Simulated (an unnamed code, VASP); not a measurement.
## Two plane-wave programs on Ti4W

File INCAR:

```
  PREC = Accurate
  ENCUT = 600
  EDIFF = 1E-6
  ISMEAR = 0
  SIGMA = 0.1
  LREAL = False
  LASPH = True
  NELM = 100
  ALGO = Normal
  ISIF = 3
  LWAVE = False
  LCHARG = False
  GGA = PE
  IBRION = 2
  NSW = 90
  EDIFFG = -0.04
```

File KPOINTS:

```
regular mesh
0
Gamma
  4 4 4
```

POSCAR

```
Ti4W
1.0
    4.1103742700      0.0000000000      0.0000000000
    0.0000000000      4.1103742700      0.0000000000
    0.0000000000      0.0000000000      4.1103742700
Ti W
4 1
Direct
    0.5000000000      0.5000000000      0.5000000000
    0.0000000000      0.5000000000      0.5000000000
    0.5000000000      0.0000000000      0.5000000000
    0.5000000000      0.5000000000      0.0000000000
    0.0000000000      0.0000000000      0.0000000000
```

Input for the unnamed code:

```yaml
crystal:
  lattice:
    - [4.11037427, 0.0, 0.0]
    - [0.0, 4.11037427, 0.0]
    - [0.0, 0.0, 4.11037427]
  atoms:
    - { symbol: Ti, position: [0.5, 0.5, 0.5] }
    - { symbol: Ti, position: [0.0, 0.5, 0.5] }
    - { symbol: Ti, position: [0.5, 0.0, 0.5] }
    - { symbol: Ti, position: [0.5, 0.5, 0.0] }
    - { symbol: W, position: [0.0, 0.0, 0.0] }
basis:
  ecutwfc: 420
kpoints:
  mp_grid: { grid: [4, 4, 4] }
hamiltonian:
  xc: pbe
scf:
  occupations: { method: gaussian, width: 0.1 }
  lower_state_search: "off"
output:
  forces: true
  stress: true
  eigenvalues: true
relax:
  adjacent_minimum: "off"
  f_tol: 0.04
  max_steps: 70
  cell: { stress_tol: 0.4 }
```

Change from the starting cell: species swapped into the Mn4N type (Pm-3m, No. 221).

Alike in both runs: task relaxation of cell and atoms; functional PBE; k mesh 4 × 4 × 4; occupations gaussian, width 0.1 eV; no spin polarisation.

|  | VASP | unnamed code |
| --- | --- | --- |
| version | VASP 6.6.1 | unnamed code |
| potentials or method | VASP PAW PBE potentials, release 64 (Ti_sv, W_sv), cutoff 600 eV | scalar-relativistic, plane waves, PAW |
| valence electrons in the cell | 62 | 62 |

```csv
,VASP,unnamed code,unnamed code less VASP
"gap on the k mesh at the Fermi level, each at its own relaxed structure (eV)",none,none,-
relaxed volume (Å³/atom),18.13,18.06,-0.069
relaxed cell length with the largest relative difference (Å),4.492,4.486,-0.0057
```

A gap of «none» marks a metal or a gap that the smearing closes.

The k mesh is coarse, so the values compare programs but aren't converged. Spin-orbit coupling is off throughout. Noted on VASP's run: the volume moved by over 15 %.

Run times:

|  | unnamed code | VASP |
| --- | --- | --- |
| wall time | 17 s | not given |
| run on | 1 thread | 1 core |
| processor | Arm Neoverse V1 | Intel Xeon Platinum 8488C (Sapphire Rapids) |
| launch command | `dft run input.yaml --threads 1 --pin off --max-ram 2560MiB --backend cpu --events-out ev --progress --plain --runs-dir out` | `mpirun -np 1 vasp_std > vasp.out` |

Each time is that of a single run on a shared host, so it is rough. The unnamed code's time covers its whole relaxation, of 8 steps. The unnamed code was a development build. These times show the scale of the cost.
